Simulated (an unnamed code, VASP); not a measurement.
**One calculation of SiC, two programs**

```
Si C
1.0
     0.00000    2.19343    2.19343
     2.19343    0.00000    2.19343
     2.19343    2.19343    0.00000
Si C
1 1
Direct
  0.00000 0.00000 0.00000
  0.75000 0.75000 0.75000
```

Alike in both runs: task single point; functional b88 exchange, pbe correlation; k mesh 10 × 10 × 10; occupations fermi-dirac, width 0.05 eV; no spin polarisation.

|  | VASP | unnamed code |
| --- | --- | --- |
| version | VASP 6.6.1 | unnamed code |
| potentials or method | VASP PAW PBE potentials, release 64 (Si, C) | unnamed-code PAW |
| plane-wave cutoff (eV) | 600 | 420 |
| valence electrons in the cell | 8 | 8 |

VASP gave:

```
gap on the k mesh at the Fermi level (eV) : 1.38
least direct gap on the mesh (eV)         : 4.52
pressure (GPa)                            : -1.1
```

Question: Which values does the unnamed code return?

Answer: gap on the k mesh at the Fermi level (eV): 1.39; least direct gap on the mesh (eV): 4.53; pressure (GPa): -0.9.

VASP's potentials were made for PBE, not for b88 exchange, pbe correlation.

How long it took:

- unnamed code: 0.54 s of wall time on 2 threads of an AMD EPYC 7B13 (Zen 3), started by `dft run input.yaml --threads 2 --pin off --max-ram 5120MiB --backend cpu --events-out ev --progress --plain --runs-dir out`.

Each time is that of a single run on a shared host, so it is rough. A time includes anything else that the run computed. The unnamed code was a development build.
